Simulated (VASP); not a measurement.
Here is a VASP 6.6.1 calculation.

The input INCAR:

```
SYSTEM = DyNb
ALGO = Normal
EDIFF = 1E-6
ENCUT = 600
GGA = PE
GGA_COMPAT = .FALSE.
ISIF = 2
ISMEAR = -1
LASPH = .TRUE.
LCHARG = .FALSE.
LMAXMIX = 6
LREAL = .FALSE.
LWAVE = .FALSE.
NBANDS = 24
NELM = 200
PREC = Accurate
SIGMA = 0.1
```

KPOINTS

```
k-points
0
G
  7 7 7
  0 0 0
```

Contents of POSCAR:

```
DyNb
1.0
    0.0000000000      2.9293283800      2.9293283800
    2.9293283800      0.0000000000      2.9293283800
    2.9293283800      2.9293283800      0.0000000000
Dy Nb
1 1
Direct
    0.0000000000      0.0000000000      0.0000000000
    0.5000000000      0.5000000000      0.5000000000
```

Potentials or basis: VASP PAW PBE potentials, release 64 (Dy, Nb_sv).

Run with:

```bash
$ cat potpaw_PBE.64/Dy/POTCAR potpaw_PBE.64/Nb_sv/POTCAR > POTCAR
$ mpirun -np 1 vasp_std > vasp.out
```

What does it give for the pressure?

-4.6 GPa.

Estimate the band gap on the k mesh.

zero (an odd number of electrons rules out a gap without spin polarisation).

Caveat: the cell stands under tension; spin-orbit coupling is left out, which moves the levels of the heavy elements; semilocal functionals describe open f shells poorly, which spoils levels, moments and volumes. Spin polarisation is off, so any magnetic state and its effect on volume and gap are missing.

The PBE single point behind this (2 atoms in its input) took 1.8 min (wall time) on one MPI rank of Intel Xeon 8259CL. The host was shared with other jobs.
